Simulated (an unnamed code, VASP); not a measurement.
**SiGe: VASP beside the unnamed code**

```
CELL_PARAMETERS angstrom
3.92065 0.00000 0.00000
-1.96033 3.39538 0.00000
0.00000 0.00000 18.67602
ATOMIC_POSITIONS crystal
Si 0.33333 0.66667 0.27244
Si 0.00000 0.33333 0.51810
Ge 0.66667 0.33333 0.24095
Ge 0.33333 0.00000 0.48661
```

Alike in both runs: task single point; functional PBE; dispersion D3(BJ); k mesh 9 × 9 × 1; occupations gaussian, width 0.1 eV; no spin polarisation.

|  | VASP | unnamed code |
| --- | --- | --- |
| version | VASP 6.6.1 | unnamed code |
| potentials or method | VASP PAW PBE potentials, release 64 (Si, Ge_d) | scalar-relativistic, plane waves, PAW |
| plane-wave cutoff (eV) | 410 | 420 |
| valence electrons in the cell | 36 | 36 |

```tsv
	VASP	unnamed code	unnamed code less VASP
gap on the k mesh at the Fermi level (eV)	0.28	0.28	0.000
least direct gap on the mesh (eV)	0.28	0.28	0.000
rms of the force components (eV/Å)	0.062	0.065	+0.0026
```

Run times:

|  | VASP | unnamed code |
| --- | --- | --- |
| wall time | not given | 23 s |
| run on | 1 core | 1 thread |
| processor | Intel Xeon 8259CL | Arm Neoverse V1 |
| launch command | `mpirun -np 1 vasp_std > vasp.out` | `dft run input.yaml --threads 1 --pin off --max-ram 3072MiB --backend cpu --events-out ev --progress --plain --runs-dir out` |

Each run was timed once on a host shared with other jobs, which can slow it. A run may also have computed things that aren't shown. The unnamed code was a development build.
